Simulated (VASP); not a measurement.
A run of VASP 6.6.1 is set up as follows.

File INCAR:

```
  PREC = Accurate
  ENCUT = 500
  EDIFF = 1E-7
  ISMEAR = 0
  SIGMA = 0.02
  LREAL = False
  LASPH = True
  NELM = 120
  ALGO = Normal
  ISIF = 4
  LWAVE = False
  LCHARG = False
  GGA = PE
  IVDW = 12
  IBRION = 2
  NSW = 50
  EDIFFG = -0.01
  GGA_COMPAT = False
  NELMIN = 4
```

KPOINTS

```
regular mesh
0
Gamma
  12 12 4
```

Contents of POSCAR:

```
MoS2
1.0
    3.1994053166      0.0000000000      0.0000000000
   -1.5997026583      2.7707662812      0.0000000000
    0.0000000000      0.0000000000     12.7706944776
Mo S
2 4
Direct
    0.3333333333      0.6666666667      0.2500000000
    0.6666666667      0.3333333333      0.7500000000
    0.3333333333      0.6666666667      0.6264113613
    0.6666666667      0.3333333333      0.1264113613
    0.3333333333      0.6666666667      0.8735886387
    0.6666666667      0.3333333333      0.3735886387
```

Potentials or basis: VASP PAW PBE potentials, release 64 (Mo_sv, S).

Launch:

```sh
$ cat potpaw_PBE.64/Mo_sv/POTCAR potpaw_PBE.64/S/POTCAR > POTCAR
$ mpirun -np 1 vasp_std > vasp.out
```

**Question.** Predict the band gap on the k mesh.

**Answer.** 1.16 eV (least direct gap 1.67 eV).

**Question.** Predict the dispersion energy per atom.

**Answer.** -0.401 eV.

The path:
| step | energy change (eV) | largest force (eV/Å) | pressure (GPa) | volume (Å³) |
| --- | --- | --- | --- | --- |
| 1 | 0.0000 | 0.4390 | -5.71 | 113.21 |
| 2 | -0.0195 | 0.0348 | -3.86 | 113.21 |
| 3 | -0.0196 | 0.0203 | -3.80 | 113.21 |
| 4 | -0.0305 | 0.0062 | -3.08 | 113.21 |
| 5 | -0.0346 | 0.0099 | -2.28 | 113.21 |

A k mesh can miss the band edges.

The PBE+D3(BJ) cell relaxation behind this (6 atoms in its input) needed 10 min on one MPI rank of Intel Xeon 8259CL. The host was shared, so the time is rough.
